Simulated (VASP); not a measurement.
Wanted: the native input for a VASP 6.6.1 run.

* Task: single point
* Functional: PBEsol
* Potentials or basis: VASP PAW PBE potentials, release 64 (V_sv)
* Cutoff: 500 eV
* k mesh: 21 × 21 × 21
* Occupations: fermi-dirac, width 0.05 eV
* Spin: no spin polarisation
* Dipole correction: no
* Further INCAR settings: ALGO = Normal; EDIFF = 1e-06; NBANDS = 12

The structure of V lies in POSCAR:

```
V
1.0
   -1.4794131598      1.4794131598      1.4794131598
    1.4794131598     -1.4794131598      1.4794131598
    1.4794131598      1.4794131598     -1.4794131598
V
1
Direct
    0.0000000000      0.0000000000      0.0000000000
```

These files were run (other wordings do the same):

INCAR

```
SYSTEM = V
PREC = Accurate
ENCUT = 500
EDIFF = 1E-6
ISMEAR = -1
SIGMA = 0.05
LREAL = .FALSE.
LASPH = .TRUE.
NELM = 120
ALGO = Normal
ISIF = 2
LWAVE = .FALSE.
LCHARG = .FALSE.
GGA = PS
NBANDS = 12
GGA_COMPAT = .FALSE.
```

KPOINTS

```
regular mesh
0
G
  21 21 21
  0 0 0
```

Potentials or basis: VASP PAW PBE potentials, release 64 (V_sv).

Run with:

```console
$ cat potpaw_PBE.64/V_sv/POTCAR > POTCAR
$ mpirun -np 1 vasp_std > vasp.out
```

Results of the run:

- Pressure: 0.1 GPa
- Band gap on the k mesh: zero (an odd number of electrons rules out a gap without spin polarisation)

Caveat: the PAW data sets were made with another functional, which shifts forces and pressure a little.

Wall time 18 s on 1 thread of Intel Xeon 8481C (shared host), peak memory 0.16 GiB.
